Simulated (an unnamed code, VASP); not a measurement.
## WF3 in VASP and in the unnamed code

```
W F
1.0
     3.44110    0.00000    0.00000
     0.00000    3.44110    0.00000
     0.00000    0.00000    3.44110
W F
1 3
Direct
  0.50000 0.50000 0.50000
  0.50000 0.00000 0.00000
  0.00000 0.50000 0.00000
  0.00000 0.00000 0.50000
```

Alike in both runs: functional PBE; k mesh 14 × 14 × 14; occupations gaussian, width 0.1 eV; collinear spin.

The unnamed code relaxed the structure, and its values are those at the end. VASP's run is a single point on that final structure, the one shown.

|  | VASP | unnamed code |
| --- | --- | --- |
| version | VASP 6.6.1 | unnamed code |
| potentials or method | VASP PAW PBE potentials, release 64 (W_sv, F) | scalar-relativistic, plane waves, PAW |
| plane-wave cutoff (eV) | 520 | 420 |
| valence electrons in the cell | 35 | 35 |

|  | VASP | unnamed code | unnamed code less VASP |
| --- | --- | --- | --- |
| gap on the k mesh at the Fermi level (eV) | none | none | - |
| pressure (GPa) | 0.1 | 0.0 | -0.14 |
| net moment per atom (μB) | 0.69 | 0.69 | +0.001 |
| size of the moment on the site where the two differ most (μB) | 2.34 | 1.89 | -0.453 |

Site moments also hang on the region over which each program counts them. A gap of «none» marks a metal or a gap that the smearing closes.

Neither program's run includes spin-orbit coupling.

Time and hardware:

- unnamed code: 214 s of wall time on 1 thread of an Intel Xeon at 2.5 GHz (Skylake/Cascade Lake), started by `dft run input.yaml --threads 1 --pin off --max-ram 2560MiB --backend cpu --events-out ev --progress --plain --runs-dir out`.

Each time is that of a single run on a host shared with other jobs, which can slow it. The unnamed code's time covers its whole relaxation, of 6 steps. The unnamed code was a development build.
